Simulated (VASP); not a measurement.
Wanted: the native input for a VASP 6.6.1 run.

| Property | Result |
| --- | --- |
| Task | single point |
| Functional | PBE0 |
| Potentials or basis | VASP PAW PBE potentials, release 64 (Ag, Rh_pv) |
| Cutoff | 520 eV |
| k mesh | 6 × 6 × 4 |
| Occupations | fermi-dirac, width 0.05 eV |
| Spin | no spin polarisation |
| Dipole correction | no |
| Grid for exact exchange (PRECFOCK) | Normal |
| Further INCAR settings | ALGO = Normal; EDIFF = 1e-06; NBANDS = 20 |
| Share of exact exchange | 0.25 |

Crystal: AgRh.

```
Ag Rh
1.0
     2.74005    0.00000    0.00000
    -1.37002    2.37295    0.00000
     0.00000    0.00000    4.74361
Ag Rh
1 1
Direct
  0.00000 0.00000 0.50000
  0.66667 0.33333 0.00000
```

One way to write it, as run:

POSCAR

```
AgRh
1.0
    2.7400486223      0.0000000000      0.0000000000
   -1.3700243112      2.3729517146      0.0000000000
    0.0000000000      0.0000000000      4.7436129252
Ag Rh
1 1
Direct
    0.0000000000      0.0000000000      0.5000000000
    0.6666666667      0.3333333333      0.0000000000
```

INCAR.step1

```
PREC = Accurate
ENCUT = 520
EDIFF = 1E-5
ISMEAR = -1
SIGMA = 0.05
LREAL = F
LASPH = T
NELM = 100
ALGO = Normal
ISIF = 2
LWAVE = T
LCHARG = F
GGA = PE
NBANDS = 20
```

INCAR.step2

```
PREC = Accurate
ENCUT = 520
EDIFF = 1E-6
ISMEAR = -1
SIGMA = 0.05
LREAL = F
LASPH = T
NELM = 100
ALGO = Normal
ISIF = 2
LWAVE = F
LCHARG = F
GGA = PE
LHFCALC = T
AEXX = 0.25
PRECFOCK = Normal
ISTART = 1
NBANDS = 20
```

KPOINTS

```
Automatic mesh
0
Gamma
  6 6 4
```

Potentials or basis: VASP PAW PBE potentials, release 64 (Ag, Rh_pv).

Command:

```console
$ cat potpaw_PBE.64/Ag/POTCAR potpaw_PBE.64/Rh_pv/POTCAR > POTCAR
$ cp INCAR.step1 INCAR
$ mpirun -np 1 vasp_std > vasp.out
$ cp INCAR.step2 INCAR
$ mpirun -np 1 vasp_std > vasp.out
```

Results of the run:

```yaml
Pressure: -0.3 GPa
Band_gap_on_the_k_mesh: zero (bands 13 and 14 overlap by 2.85 eV)
```

Caveat: the k points lie up to 0.44 Å⁻¹ apart, too coarse for converged energies and pressures of a metal; the PAW data sets were made with another functional, which shifts forces and pressure a little.

It took 54 min on 1 thread of Intel(R) Xeon(R) 6975P-C (Granite Rapids), with other jobs on the host, peak memory 0.17 GiB.
